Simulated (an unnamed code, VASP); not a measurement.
One calculation of AlP, two programs

```
P Al
1.0
     0.00000    2.72550    2.72550
     2.72550    0.00000    2.72550
     2.72550    2.72550    0.00000
P Al
1 1
Direct
  0.75000 0.75000 0.75000
  0.00000 0.00000 0.00000
```

Alike in both runs: functional PBEsol; k mesh 8 × 8 × 8; occupations fermi-dirac, width 0.05 eV; no spin polarisation.

|  | VASP | unnamed code |
| --- | --- | --- |
| version | VASP 6.6.1 | unnamed code |
| potentials or method | VASP PAW PBE potentials, release 64 (P, Al), cutoff 500 eV | all-electron LAPW, scalar-relativistic |
| task | single point | band structure |

The unnamed code gave:

```
gap on the k mesh at the Fermi level (eV) : 1.43
least direct gap on the mesh (eV)         : 3.24
pressure (GPa)                            : 0.9
```

Task: Estimate VASP's values.

Result: gap on the k mesh at the Fermi level (eV): 1.43; least direct gap on the mesh (eV): 3.25; pressure (GPa): 1.0.

VASP's potentials were made for PBE, not for PBEsol. The unnamed code ran all-electron here, and VASP with PAW potentials.

Run times:

|  | VASP | unnamed code |
| --- | --- | --- |
| wall time | not given | 3.5 s |
| run on | 1 core | 1 thread |
| processor | AMD EPYC 7R13 (Zen 3) | Intel Xeon 6975P-C (Granite Rapids) |
| launch command | `mpirun -np 1 vasp_std > vasp.out` | `dft run input.yaml --threads 1 --pin off --max-ram 3072MiB --backend cpu --events-out ev --progress --plain --runs-dir out` |

Each run was timed once on a shared host, so it is rough. A time includes anything else that the run computed. The unnamed code was a development build.
